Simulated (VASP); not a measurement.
## Br: single point with PBE

The system is Br.

```
Br
1.0
     0.00000    3.30103    3.30103
     3.30103    0.00000    3.30103
     3.30103    3.30103    0.00000
Br
2
Direct
  0.87500 0.87500 0.87500
  0.12500 0.12500 0.12500
```

```
Program             : VASP 6.6.1
Task                : single point
Functional          : PBE
Potentials or basis : VASP PAW PBE potentials, release 64 (Br)
Cutoff              : 500 eV
k mesh              : 11 × 11 × 11
Occupations         : fermi-dirac, width 0.08 eV
Spin                : no spin polarisation
```

* Pressure: 4.3 GPa
* Band gap on the k mesh: zero (bands 7 and 8 overlap by 1.68 eV)

Levels at points of the mesh, in eV from the Fermi level:
```csv
k point,band 5,band 6,band 7,band 8,band 9,band 10
"(0.00, 0.00, 0.00)",-3.43,-1.20,-1.20,-1.20,4.99,8.71
```

It took 37 s on 1 thread of Intel Xeon 8481C, with other jobs on the host, peak memory 0.21 GiB.

Caveat: the cell stands under pressure.
